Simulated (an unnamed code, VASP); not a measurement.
## Two plane-wave programs on TiO2

```
CELL_PARAMETERS angstrom
2.93923 0.00000 0.00000
0.00000 6.49247 0.00000
0.00000 0.00000 20.78596
ATOMIC_POSITIONS crystal
O 0.00000 0.00000 0.36082
O 0.50000 0.30441 0.42191
O 0.50000 0.69559 0.42191
O 0.00000 0.00000 0.48301
O 0.00000 0.50000 0.51699
O 0.50000 0.80441 0.57809
O 0.50000 0.19559 0.57809
O 0.00000 0.50000 0.63918
Ti 0.00000 0.50000 0.42191
Ti 0.50000 0.00000 0.42191
Ti 0.00000 0.00000 0.57809
Ti 0.50000 0.50000 0.57809
```

Alike in both runs: task relaxation of the atoms; functional PBEsol; k mesh 9 × 4 × 1; occupations gaussian, width 0.05 eV; no spin polarisation.

```csv
,VASP,unnamed code
version,VASP 6.6.1,unnamed code
potentials or method,"VASP PAW PBE potentials, release 64 (O, Ti_sv)","scalar-relativistic, plane waves, PAW"
plane-wave cutoff (eV),520,420
valence electrons in the cell,96,96
```

```tsv
	VASP	unnamed code	unnamed code less VASP
gap on the k mesh at the Fermi level, each at its own relaxed structure (eV)	2.36	2.41	+0.045
```

VASP's potentials were made for PBE, not for PBEsol. The unnamed code's warnings: xc potential rough in thin density.

Run times:

|  | VASP | unnamed code |
| --- | --- | --- |
| wall time | not given | 166 s |
| run on | 4 cores (one MPI rank each) | 1 thread |
| processor | Intel Xeon Platinum 8259CL (Skylake/Cascade Lake) | Intel Xeon Platinum 8488C (Sapphire Rapids) |
| launch command | `mpirun -np 4 vasp_std > vasp.out` | `dft run input.yaml --threads 1 --pin off --max-ram 2560MiB --backend cpu --events-out ev --progress --plain --runs-dir out` |

Each time is that of a single run on a host shared with other jobs, which can slow it. The unnamed code's time covers its whole relaxation, of 6 steps. The unnamed code was a development build. These times show the scale of the cost.
